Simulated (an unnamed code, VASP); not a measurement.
## Ta2N: VASP beside the unnamed code

Contents of INCAR:

```
SYSTEM = Ta2N
  PREC = Accurate
  ENCUT = 700
  EDIFF = 1E-6
  ISMEAR = 0
  SIGMA = 0.15
  LREAL = .False.
  LASPH = .True.
  NELM = 120
  ALGO = Normal
  ISIF = 2
  LWAVE = .False.
  LCHARG = .False.
  NBANDS = 22
  GGA_COMPAT = .False.
```

Contents of KPOINTS:

```
regular mesh
0
Gamma
  18 18 10
  0 0 0
```

Contents of POSCAR:

```
Ta2N
1.0
    2.9270925406      0.0000000000      0.0000000000
   -1.4635462703      2.5349364994      0.0000000000
    0.0000000000      0.0000000000      4.9584947638
Ta N
2 1
Direct
    0.6666666667      0.3333333333      0.7466885012
    0.3333333333      0.6666666667      0.2533114988
    0.0000000000      0.0000000000      0.0000000000
```

Input for the unnamed code:

```yaml
crystal:
  lattice:
    - [2.9270925406, 0.0, 0.0]
    - [-1.4635462703, 2.5349364994, 0.0]
    - [0.0, 0.0, 4.9584947638]
  atoms:
    - { symbol: Ta, position: [0.6666666667, 0.3333333333, 0.7466885012] }
    - { symbol: Ta, position: [0.3333333333, 0.6666666667, 0.2533114988] }
    - { symbol: "N", position: [0.0, 0.0, 0.0] }
basis:
  ecutwfc: 520.0
kpoints:
  mp_grid: { grid: [18, 18, 10] }
hamiltonian:
  xc: lda
  pseudopotentials: { kind: paw, paw: { folder: soft_1 } }
scf:
  occupations: { method: gaussian, width: 0.15 }
output:
  forces: true
  stress: true
  eigenvalues: true
  write_density: true
  write_potential: true
  elf: true
  volumetric_format: npy
```

Alike in both runs: task single point; functional LDA; k mesh 18 × 18 × 10; occupations gaussian, width 0.15 eV; no spin polarisation.

|  | VASP | unnamed code |
| --- | --- | --- |
| version | VASP 6.6.1 | unnamed code |
| potentials or method | VASP PAW LDA potentials, release 64 (Ta_sv_GW, N) | scalar-relativistic, plane waves, PAW |
| plane-wave cutoff (eV) | 700 | 520 |
| valence electrons in the cell | 31 | 31 |

```tsv
	VASP	unnamed code	unnamed code less VASP
gap on the k mesh at the Fermi level (eV)	none	none	-
pressure (GPa)	21.5	20.3	-1.18
traceless stress, the component that is largest in VASP (GPa)	-13.02	-12.87	+0.148
rms of the force components (eV/Å)	0.564	0.537	-0.0271
```

The unnamed code warns that its potentials were made for another functional, while VASP's fit it. LDA's correlation is that of Perdew and Zunger in VASP and of Perdew and Wang (1992) in the unnamed code. Atom by atom the forces differ by 0.027 eV/Å (rms over components). A gap of «none» marks a metal or a gap that the smearing closes.

Neither program's run includes spin-orbit coupling.

Run times:

|  | VASP | unnamed code |
| --- | --- | --- |
| wall time | not given | 19 s |
| run on | 1 core | 2 threads |
| processor | Intel Xeon Platinum 8375C (Ice Lake) | Arm Neoverse N1 |
| launch command | `mpirun -np 1 vasp_std > vasp.out` | `dft run input.yaml --threads 2 --pin off --max-ram 4096MiB --backend cpu --events-out ev --progress --plain --runs-dir out` |

Each time is that of a single run on a shared host, so it is rough. A time includes anything else that the run computed. The unnamed code was a development build. These times show the scale of the cost.
